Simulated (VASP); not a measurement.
# TiAg (P4/nmm) in VASP: further runs

Runs on TiAg. Level: LDA. Tasks: single point.

Program: VASP 6.6.1. These are calculated values, not measurements. Logs are shortened: lines on timing, memory, paths and dates and some standing lists are left out, and cuts for length are marked.

### 1 The cell of the first run

Symmetry: P4/nmm, No. 129, tetragonal system. Conventional cell: a = 2.904 Å, b = 2.904 Å, c = 8.133 Å, α = 90.00°, β = 90.00°, γ = 90.00°. Ti (site symmetry 4mm) has 8 Ti at 2.79 to 2.90 Å and 4 Ag at 2.93 Å within 3.7 Å. Within 3.8 Å of Ag (site symmetry 4mm) lie 8 Ag at 2.90 to 2.91 Å and 4 Ti at 2.93 Å.

### 2 Single point, LDA

Contents of INCAR:

```
ALGO = Normal ; EDIFF = 1E-6
ENCUT = 500 ; GGA_COMPAT = F
ISIF = 2 ; ISMEAR = -1
LASPH = T ; LCHARG = F
LREAL = F ; LWAVE = F
NBANDS = 31 ; NELM = 120
PREC = Accurate ; SIGMA = 0.1
```

Contents of KPOINTS:

```
Automatic mesh
0
Gamma
  6 6 3
  0.5 0.5 0.5
```

Contents of POSCAR:

```
TiAg
1.0
    2.9038121900      0.0000000000      0.0000000000
    0.0000000000      2.9038121900      0.0000000000
    0.0000000000      0.0000000000      8.1327029300
Ti Ag
2 2
Direct
    0.0000000000      0.5000000000      0.8834880000
    0.5000000000      0.0000000000      0.1165120000
    0.0000000000      0.5000000000      0.3732514000
    0.5000000000      0.0000000000      0.6267486000
```

Potentials or basis: VASP PAW LDA potentials, release 64 (Ti_sv, Ag).

On the command line:

```
> cat potpaw_LDA.64/Ti_sv/POTCAR potpaw_LDA.64/Ag/POTCAR > POTCAR
> mpirun -np 1 vasp_std > vasp.out
```

OUTCAR:

```text
EDIFF = 1E-6
   ENCUT = 500
   ISIF = 2
   ISMEAR = -1
   LASPH = T
   LREAL = F
   NELM = 120
   PREC = Accurate

 ion  position               nearest neighbor table
   1  0.000  0.500  0.883-   2 2.79   2 2.79   2 2.79   2 2.79   4 2.93   4 2.93   4 2.93   4 2.93

   2  0.500  0.000  0.117-   1 2.79   1 2.79   1 2.79   1 2.79   3 2.93   3 2.93   3 2.93   3 2.93

   3  0.000  0.500  0.373-   4 2.91   4 2.91   4 2.91   4 2.91   2 2.93   2 2.93   2 2.93   2 2.93

   4  0.500  0.000  0.627-   3 2.91   3 2.91   3 2.91   3 2.91   1 2.93   1 2.93   1 2.93   1 2.93

  LATTYP: Found a simple tetragonal cell.
 ALAT       =     2.9038121900
 C/A-ratio  =     2.8006986671

  Lattice vectors:

 A1 = (   2.9038121900,   0.0000000000,   0.0000000000)
 A2 = (   0.0000000000,   2.9038121900,   0.0000000000)
 A3 = (   0.0000000000,   0.0000000000,   8.1327029300)

Analysis of symmetry for initial positions (statically):
=====================================================================
 Subroutine PRICEL returns:
 Original cell was already a primitive cell.

 Routine SETGRP: Setting up the symmetry group for a
 simple tetragonal supercell.

 Subroutine GETGRP returns: Found 16 space group operations
 (whereof  8 operations were pure point group operations)
 out of a pool of 16 trial point group operations.

The static configuration has the point symmetry D_2d.
 The point group associated with its full space group is D_4h.

Analysis of symmetry for dynamics (positions and initial velocities):
=====================================================================
 Subroutine PRICEL returns:
 Original cell was already a primitive cell.

 Routine SETGRP: Setting up the symmetry group for a
 simple tetragonal supercell.

 Subroutine GETGRP returns: Found 16 space group operations
 (whereof  8 operations were pure point group operations)
 out of a pool of 16 trial point group operations.

The dynamic configuration has the point symmetry D_2d.
 The point group associated with its full space group is D_4h.

 Subroutine INISYM returns: Found 16 space group operations
 (whereof  8 operations are pure point group operations),
 and found     1 'primitive' translations

----------------------------------------------------------------------------------------

                                     Primitive cell

  volume of cell :      68.5760

  direct lattice vectors                    reciprocal lattice vectors
     2.903812190  0.000000000  0.000000000     0.344374889  0.000000000  0.000000000
     0.000000000  2.903812190  0.000000000     0.000000000  0.344374889  0.000000000
     0.000000000  0.000000000  8.132702930     0.000000000  0.000000000  0.122960350

  length of vectors
     2.903812190  2.903812190  8.132702930     0.344374889  0.344374889  0.122960350

  position of ions in fractional coordinates (direct lattice)
     0.000000000  0.500000000  0.883488000
     0.500000000  0.000000000  0.116512000
     0.000000000  0.500000000  0.373251400
     0.500000000  0.000000000  0.626748600

  ion indices of the primitive-cell ions
   primitive index   ion index
                 1           1
                 2           2
                 3           3
                 4           4

----------------------------------------------------------------------------------------

 KPOINTS: Automatic mesh

Automatic generation of k-mesh.
 Grid dimensions read from file:
 generate k-points for:    6    6    3

 Generating k-lattice:

  Cartesian coordinates                     Fractional coordinates (reciprocal lattice)
     0.057395815  0.000000000  0.000000000     0.166666667  0.000000000  0.000000000
     0.000000000  0.057395815  0.000000000     0.000000000  0.166666667  0.000000000
     0.000000000  0.000000000  0.040986783     0.000000000  0.000000000  0.333333333

  Length of vectors
     0.057395815  0.057395815  0.040986783

  Shift w.r.t. Gamma in fractional coordinates (k-lattice)
     0.500000000  0.500000000  0.500000000

 Subroutine IBZKPT returns following result:
 ===========================================

 Found     12 irreducible k-points:

 Following reciprocal coordinates:
            Coordinates               Weight
  0.083333  0.083333  0.166667      8.000000
  0.250000  0.083333  0.166667     16.000000
  0.416667  0.083333  0.166667     16.000000
  0.250000  0.250000  0.166667      8.000000
  0.416667  0.250000  0.166667     16.000000
  0.416667  0.416667  0.166667      8.000000
  0.083333  0.083333  0.500000      4.000000
  0.250000  0.083333  0.500000      8.000000
  0.416667  0.083333  0.500000      8.000000
  0.250000  0.250000  0.500000      4.000000
  0.416667  0.250000  0.500000      8.000000
  0.416667  0.416667  0.500000      4.000000
   k-points           NKPTS =     12   k-points in BZ     NKDIM =     12   number of bands    NBANDS=     31
   number of dos      NEDOS =    301   number of ions     NIONS =      4
   total plane-waves  NPLWV =  34560
   dimension x,y,z NGX =    24 NGY =   24 NGZ =   60
   dimension x,y,z NGXF=    48 NGYF=   48 NGZF=  120
   ions per type =               2   2
   NGX,Y,Z   is equivalent  to a cutoff of  13.74, 13.74, 12.26 a.u.
   NGXF,Y,Z  is equivalent  to a cutoff of  27.48, 27.48, 24.53 a.u.
 SYSTEM =  unknown system
   PREC   = accura    normal or accurate (medium, high low for compatibility)
   ISTART =      0    job   : 0-new  1-cont  2-samecut
   ICHARG =      2    charge: 1-file 2-atom 10-const
   ISPIN  =      1    spin polarized calculation?
   LNONCOLLINEAR =      F non collinear calculations
   LSORBIT =      F    spin-orbit coupling
   LASPH  =      T    aspherical Exc in radial PAW
   ENCUT  =  500.0 eV  36.75 Ry    6.06 a.u.   5.29  5.29 14.83*2*pi/ulx,y,z
   NELM   =    120;   NELMIN=  2; NELMDL= -5     # of ELM steps
   EDIFF  = 0.1E-05   stopping-criterion for ELM
   LREAL  =      F    real-space projection
   EDIFFG = 0.1E-04   stopping-criterion for IOM
   NSW    =      0    number of steps for IOM
   IBRION =     -1    ionic relax: 0-MD 1-quasi-New 2-CG
   NFREE  =      0    steps in history (QN), initial steepest desc. (CG)
   ISIF   =      2    stress and relaxation
   ISYM   =      2    0-nonsym 1-usesym 2-fastsym
   POTIM  = 0.5000    time-step for ionic-motion
   TEBEG  =    0.0;   TEEND  =   0.0 temperature during run
   PSTRESS=    0.0 pullay stress
   NELECT =      46.0000    total number of electrons
   NUPDOWN=      -1.0000    fix difference up-down
   EMIN   =  10.00;   EMAX   =-10.00  energy-range for DOS
   EFERMI =   0.00;   METHOD = LEGACY
   ISMEAR =    -1;   SIGMA  =   0.10  broadening in eV -4-tet -1-fermi 0-gaus
   EFERMI_NEDOS =   21; number of points for ismear=-14 and -15
   IALGO  =     38    algorithm
   IMIX   =      4    mixing-type and parameters
     AMIX     =   0.40;   BMIX     =  1.00
     AMIX_MAG =   1.60;   BMIX_MAG =  1.00
  volume/ion in A,a.u.               =      17.14       115.69
  Fermi-wavevector in a.u.,A,eV,Ry     =   1.433079  2.708127 27.942493  2.053715
  Thomas-Fermi vector in A             =   2.552636
   LORBIT       =      0    0 simple, 1 ext, 2 COOP (PROOUT), +10 PAW based schemes
   GGA     = CA    functional components
   LHFCALC =     F    Hartree Fock is set to
   AEXX    =    0.0000 exact exchange contribution
   IVDW    =     0    specifies the selected vdW correction
   LEPSILON=     F    determine dielectric tensor
   LRPA    =     F    only Hartree local field effects (RPA)
 non-spin polarized calculation
  energy-cutoff  :      500.00
  volume of cell :       68.58
 maximum number of plane-waves:      1758
 NGX is ok and might be reduce to    24

 number of electron      46.0000011 magnetization

 Free energy of the ion-electron system (eV)
  ---------------------------------------------------
  ext. energy  EPLUGINS =         0.00000000
  ---------------------------------------------------
  free energy    TOTEN  =       -24.97222381 eV

  energy without entropy =      -24.91512435  energy(sigma->0) =      -24.94367408

 E-fermi :   8.3621     XC(G=0): -12.1982

 val. band max:        7.9668171348   @ k =   0.4167   0.0833   0.1667
 cond. band min:       8.4990133826   @ k =   0.4167   0.0833   0.1667
 fundamental gap:      0.5321962478
 Fermi energy:         8.3620618203

 k-point     1 :       0.0833    0.0833    0.1667
  band No.  band energies     occupation
      1     -47.8984      2.00000
      2     -47.7754      2.00000
      3     -24.6640      2.00000
      4     -24.4166      2.00000
      5     -24.3980      2.00000
      6     -24.2428      2.00000
[... 23 lines left out ...]
     30      11.1623      0.00000
     31      11.3213      0.00000

 k-point     2 :       0.2500    0.0833    0.1667
  band No.  band energies     occupation
      1     -47.8632      2.00000
      2     -47.7728      2.00000
      3     -24.6608      2.00000
      4     -24.5929      2.00000
      5     -24.3669      2.00000
      6     -24.3296      2.00000
[... 23 lines left out ...]
     30      11.1230      0.00000
     31      11.3704      0.00000

 k-point     3 :       0.4167    0.0833    0.1667
  band No.  band energies     occupation
      1     -47.8157      2.00000
      2     -47.7824      2.00000
      3     -24.7410      2.00000
      4     -24.7357      2.00000
      5     -24.3479      2.00000
      6     -24.3187      2.00000
[... 23 lines left out ...]
     30      11.4286      0.00000
     31      11.5600      0.00000

 k-point     4 :       0.2500    0.2500    0.1667
  band No.  band energies     occupation
      1     -47.8325      2.00000
      2     -47.7662      2.00000
      3     -24.6477      2.00000
      4     -24.5644      2.00000
      5     -24.5234      2.00000
      6     -24.3630      2.00000
[... 227 lines left out ...]
     30      11.0542      0.00000
     31      12.8732      0.00000

 k-point    11 :       0.4167    0.2500    0.5000
  band No.  band energies     occupation
      1     -47.7928      2.00000
      2     -47.7684      2.00000
      3     -24.7083      2.00000
      4     -24.7038      2.00000
      5     -24.4574      2.00000
      6     -24.3918      2.00000
[... 23 lines left out ...]
     30      11.7181      0.00000
     31      12.4119      0.00000

 k-point    12 :       0.4167    0.4167    0.5000
  band No.  band energies     occupation
      1     -47.7665      2.00000
      2     -47.7576      2.00000
      3     -24.7323      2.00000
      4     -24.7274      2.00000
      5     -24.4922      2.00000
      6     -24.4328      2.00000
[... 23 lines left out ...]
     30      11.8158      0.00000
     31      13.1528      0.00000

------------------------ aborting loop because EDIFF is reached ----------------------------------------

  FORCE on cell =-STRESS in cart. coord.  units (eV):
  Direction    XX          YY          ZZ          XY          YZ          ZX
  --------------------------------------------------------------------------------------
  -------------------------------------------------------------------------------------
  Total       -3.6034403     -3.6034403     -3.0622711      0.0000000      0.0000000     -0.0000000
  in kB      -84.1891180    -84.1891180    -71.5454890      0.0000000      0.0000000     -0.0000000
  external PRESSURE =     -79.9745750 kB  Pullay stress =       0.0000000 kB

 VOLUME and BASIS-vectors are now :
 -----------------------------------------------------------------------------
  energy-cutoff  :      500.00
  volume of cell :       68.58
      direct lattice vectors                 reciprocal lattice vectors
     2.903812190  0.000000000  0.000000000     0.344374889  0.000000000  0.000000000
     0.000000000  2.903812190  0.000000000     0.000000000  0.344374889  0.000000000
     0.000000000  0.000000000  8.132702930     0.000000000  0.000000000  0.122960350

 POSITION                                       TOTAL-FORCE (eV/Angst)
 -----------------------------------------------------------------------------------
      0.00000      1.45191      7.18515        -0.000000     -0.000000      0.114928
      1.45191      0.00000      0.94756        -0.000000      0.000000     -0.114928
      0.00000      1.45191      3.03554        -0.000000      0.000000     -0.022626
      1.45191      0.00000      5.09716         0.000000      0.000000      0.022626
 -----------------------------------------------------------------------------------
    total drift:                                0.000000      0.000000      0.000000

  FREE ENERGIE OF THE ION-ELECTRON SYSTEM (eV)
  ---------------------------------------------------
  free  energy   TOTEN  =       -24.9722238076 eV

  energy  without entropy=      -24.9151243472  energy(sigma->0) =      -24.94367408
```

Wall time 22 s (1 thread of Intel Xeon 8481C, shared host); peak memory 0.16 GiB.

What came out:

- Free energy: -24.9722 eV
- Pressure: -8.0 GPa
- Largest force: 0.115 eV/Å
- Band gap on the k mesh: zero (bands 23 and 24 overlap by 0.09 eV)

Forces in eV/Å, atoms in the order of the input:
```
Ti   0.000  0.000  0.115
Ti   0.000  0.000 -0.115
Ag   0.000  0.000 -0.023
Ag   0.000  0.000  0.023
```

Stress tensor (GPa, compression positive):
```
-8.42  0.00  0.00
 0.00 -8.42  0.00
 0.00  0.00 -7.15
```

Caveat: the k points lie up to 0.36 Å⁻¹ apart.

(Part 1 of 2 ends here.)

The gap in the log of VASP goes by the Fermi energy; the results here count the filled bands.